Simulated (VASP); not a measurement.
# Al15N16 (a cell with a defect) in VASP: a series of runs, part 2 of 2

VASP 6.6.1. Earlier steps stand in the parts before.

## 4. Single point, PBE

INCAR

```
ALGO = Normal
EDIFF = 1E-6
ENCUT = 520
GGA = PE
GGA_COMPAT = False
ISIF = 2
ISMEAR = -1
LASPH = True
LCHARG = False
LREAL = Auto
LWAVE = False
NBANDS = 84
NELECT = 128.0
NELM = 120
PREC = Accurate
SIGMA = 0.01
```

KPOINTS

```
Automatic mesh
0
Gamma
  1 1 1
  0.25 0.25 0.25
```

POSCAR

```
Al15N16
1.0
    6.2604124000      0.0000000600      0.0000000000
   -3.1302062500      5.4216761500      0.0000000000
    0.0000000000      0.0000000000     10.0361163400
Al N
15 16
Direct
    0.1688054548      0.3315909384      0.4947822903
    0.3332821814      0.1670340682      0.7419710615
    0.1683081077      0.3320534573      1.0103731835
    0.3248338886      0.6619792910      0.2454562761
    0.1692933664      0.8387129157      0.4952625259
    0.3317627163      0.6659348807      0.7522816455
    0.1689791556      0.8388356578      1.0102072642
    0.8388345290      0.1757059053      0.2454341867
    0.6615889623      0.3309235794      0.4951767361
    0.8344591249      0.1686123852      0.7523302448
    0.6613635606      0.3312017036      1.0102731498
    0.8377285532      0.6626352614      0.2456848648
    0.6667314538      0.8336192748      0.4972176434
    0.8343374612      0.6658904000      0.7520445190
    0.6663205644      0.8340668641      1.0039027253
    0.3321879249      0.1681830235      0.4676742632
    0.1631105371      0.3376157015      0.1901591281
    0.3313145994      0.1689149622      0.9343568951
    0.1644913572      0.3358142357      0.6909580056
    0.3328887449      0.6687003019      0.4412543827
    0.1600251198      0.8172811256      0.1894868751
    0.3339756381      0.6699046824      0.9392850366
    0.1648105847      0.8257276497      0.6912687862
    0.8318367797      0.1674492687      0.4412377912
    0.6831051377      0.3401214780      0.1895640102
    0.8304821446      0.1663704013      0.9393512448
    0.6744914203      0.3353465517      0.6912973804
    0.8318072145      0.6683153914      0.4425693270
    0.6679217164      0.8325530863      0.1911023854
    0.8308112697      0.6694232029      0.9391107505
    0.6678890368      0.8323753827      0.6894687138
```

Potentials or basis: VASP PAW PBE potentials, release 64 (Al, N).

On the command line:

```
> cat potpaw_PBE.64/Al/POTCAR potpaw_PBE.64/N/POTCAR > POTCAR
> mpirun -np 1 vasp_std > vasp.out
```

OUTCAR:

```text
EDIFF = 1E-6
   ENCUT = 520
   GGA = PE
   ISIF = 2
   ISMEAR = -1
   LASPH = True
   LREAL = Auto
   NELECT = 128.0
   NELM = 120
   PREC = Accurate

 ion  position               nearest neighbor table
   1  0.169  0.332  0.495-  16 1.79  24 1.90  20 1.91  19 1.97   2 3.06   8 3.08   4 3.08   9 3.09
                             5 3.09  13 3.13  13 3.13   6 3.16  10 3.16   5 3.17   9 3.17
   2  0.333  0.167  0.742-  19 1.90  27 1.92  23 1.92  18 1.93   5 3.05   9 3.05   1 3.06  10 3.13
                             6 3.13  14 3.13  14 3.13   6 3.13  10 3.13   7 3.23  11 3.23   3 3.23
   3  0.168  0.332  0.010-  17 1.81  18 1.93  26 1.97  22 1.97   8 2.96   4 2.96  11 3.09   7 3.09
                            15 3.13  15 3.13  10 3.16   6 3.16   7 3.17  11 3.17   2 3.23
   4  0.325  0.662  0.245-  21 1.82  17 1.84  29 1.94  20 1.97   3 2.96   7 2.97   8 3.04  15 3.05
[... 754 lines left out ...]

 VOLUME and BASIS-vectors are now :
 -----------------------------------------------------------------------------
  energy-cutoff  :      520.00
  volume of cell :      340.65
      direct lattice vectors                 reciprocal lattice vectors
     6.260412400  0.000000060  0.000000000     0.159733885  0.092222403  0.000000000
    -3.130206250  5.421676150  0.000000000    -0.000000002  0.184444804  0.000000000
     0.000000000  0.000000000 10.036116340     0.000000000  0.000000000  0.099640136

 POSITION                                       TOTAL-FORCE (eV/Angst)
 -----------------------------------------------------------------------------------
      0.01884      1.79778      4.96569        -0.160825      0.096698      0.010408
      1.56363      0.90560      7.44651         0.118272     -0.072326     -0.016022
      0.01428      1.80029      0.10411        -0.066892      0.043120      0.005902
     -0.03854      3.58904      2.46343         0.139847     -0.124356     -0.001769
     -1.56550      4.54723      4.97051        -0.118988      0.086217     -0.009230
     -0.00754      3.61048      7.54999         0.112241     -0.078799     -0.001068
[... 23 lines left out ...]
      3.10579      3.62940      9.42502         0.148746     -0.087473     -0.005900
      1.57575      4.51287      6.91959        -0.159155      0.097442     -0.001883
 -----------------------------------------------------------------------------------
    total drift:                                0.002378     -0.002185      0.002022

  FREE ENERGIE OF THE ION-ELECTRON SYSTEM (eV)
  ---------------------------------------------------
  free  energy   TOTEN  =      -208.8665888238 eV

  energy  without entropy=     -208.8665888238  energy(sigma->0) =     -208.86658882
```

OSZICAR:

```text
N       E                     dE             d eps       ncg     rms          rms(c)
DAV:   1     0.593848862415E+03    0.59385E+03   -0.60127E+04  1008   0.138E+03
DAV:   2    -0.191681519849E+03   -0.78553E+03   -0.75541E+03  1288   0.278E+02
DAV:   3    -0.248283450507E+03   -0.56602E+02   -0.56227E+02  1200   0.804E+01
DAV:   4    -0.249251045481E+03   -0.96759E+00   -0.96404E+00  1200   0.112E+01
DAV:   5    -0.249275691426E+03   -0.24646E-01   -0.24623E-01  1248   0.176E+00    0.349E+01
DAV:   6    -0.208923768246E+03    0.40352E+02   -0.17464E+02  1152   0.380E+01    0.121E+01
DAV:   7    -0.209103694031E+03   -0.17993E+00   -0.66224E+00  1248   0.868E+00    0.835E+00
DAV:   8    -0.208904060654E+03    0.19963E+00   -0.90216E-01  1200   0.347E+00    0.220E+00
DAV:   9    -0.208862727260E+03    0.41333E-01   -0.14470E-01  1256   0.190E+00    0.818E-01
DAV:  10    -0.208866009298E+03   -0.32820E-02   -0.10347E-01  1200   0.101E+00    0.524E-01
DAV:  11    -0.208867313025E+03   -0.13037E-02   -0.23091E-02  1200   0.544E-01    0.259E-01
DAV:  12    -0.208866460011E+03    0.85301E-03   -0.71593E-03  1248   0.370E-01    0.704E-02
DAV:  13    -0.208866597679E+03   -0.13767E-03   -0.23334E-03  1200   0.165E-01    0.517E-02
DAV:  14    -0.208866589177E+03    0.85021E-05   -0.17039E-04  1200   0.544E-02    0.265E-02
DAV:  15    -0.208866588556E+03    0.62109E-06   -0.51764E-05  1248   0.235E-02    0.117E-02
DAV:  16    -0.208866588848E+03   -0.29216E-06   -0.10455E-05  1200   0.136E-02    0.473E-03
DAV:  17    -0.208866588824E+03    0.24345E-07   -0.37832E-06  1056   0.726E-03
   1 F= -.20886659E+03 E0= -.20886659E+03  d E =-.670294E-12
```

stdout:

```text
POSCAR found type information on POSCAR AlN
 POSCAR found :  2 types and      31 ions
 scaLAPACK will be used
 LDA part: xc-table for (Slater+PW92), standard interpolation
 POSCAR, INCAR and KPOINTS ok, starting setup
 FFT: planning ... GRIDC
 FFT: planning ... GRID_SOFT
 FFT: planning ... GRID
 WAVECAR not read
 entering main loop
 the old and the new charge density differ
 old charge density:   125.00000 new  128.00000
    0.349E+01
```

Wall time 10 min (1 thread of Intel Xeon 8481C, shared host); peak memory 0.46 GiB.

Results:

| Quantity | Value |
| --- | --- |
| Free energy | -208.8666 eV |
| Largest force | 0.285 eV/Å |

Forces in eV/Å, atoms in the order of the input:
```
Al  -0.161  0.097  0.010
Al   0.118 -0.072 -0.016
Al  -0.067  0.043  0.006
Al   0.140 -0.124 -0.002
Al  -0.119  0.086 -0.009
Al   0.112 -0.079 -0.001
Al  -0.125  0.049 -0.018
Al   0.171 -0.068  0.001
Al  -0.127  0.057 -0.002
Al   0.121 -0.066 -0.002
Al  -0.104  0.088 -0.016
Al   0.081 -0.060  0.027
Al  -0.162  0.094  0.003
Al   0.113 -0.068  0.012
Al  -0.079  0.042  0.011
N    0.243 -0.149  0.015
N   -0.176  0.103  0.040
N    0.187 -0.106  0.010
N   -0.193  0.114  0.051
N    0.189 -0.108  0.064
N   -0.133  0.116 -0.017
N    0.148 -0.088 -0.006
N   -0.193  0.118 -0.021
N    0.177 -0.110  0.065
N   -0.173  0.074 -0.021
N    0.148 -0.083 -0.014
N   -0.195  0.115 -0.028
N    0.201 -0.104 -0.134
N   -0.133  0.078  0.002
N    0.149 -0.087 -0.006
N   -0.159  0.097 -0.002
```

Levels at points of the mesh, in eV from the Fermi level:
```
           k point  band 61  band 62  band 63  band 64  band 65  band 66  band 67  band 68
(0.25, 0.25, 0.25)    -1.99    -1.51    -0.77    -0.28     3.38     3.81     3.97     4.00
```

Caveat: the k points lie up to 0.58 Å⁻¹ apart; the cell carries a net charge on a neutralising background, which shifts energy and pressure; the cell is charged against a uniform background, so pressure and absolute levels hang on convention.
